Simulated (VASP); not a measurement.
Input of a VASP 6.6.1 run:

INCAR

```
  ALGO = Normal
  EDIFF = 1E-6
  ENCUT = 500
  GGA_COMPAT = F
  ISIF = 2
  ISMEAR = -1
  LASPH = T
  LCHARG = T
  LELF = T
  LREAL = F
  LVHAR = T
  LWAVE = F
  NBANDS = 8
  NELM = 120
  PREC = Accurate
  SIGMA = 0.15
```

Contents of KPOINTS:

```
k-points
0
Gamma
  5 5 5
```

File POSCAR:

```
P
1.0
    4.6409210000      0.0000000000      0.0000000000
    0.0000000000      4.6409210000      0.0000000000
    0.0000000000      0.0000000000      4.6409210000
P
1
Direct
    0.0000000000      0.0000000000      0.0000000000
```

Potentials or basis: VASP PAW LDA potentials, release 64 (P).

Command:

```sh
$ cat potpaw_LDA.64/P/POTCAR > POTCAR
$ mpirun -np 1 vasp_std > vasp.out
```

**Question.** Estimate the band gap on the k mesh.

**Answer.** Zero (an odd number of electrons rules out a gap without spin polarisation).

**Question.** Predict the pressure.

**Answer.** -2.0 GPa.

The LDA single point behind this needed 16 s (wall time) on one MPI rank of AMD EPYC 7R43 (Zen 3). The host was shared with other jobs, which can slow a run.
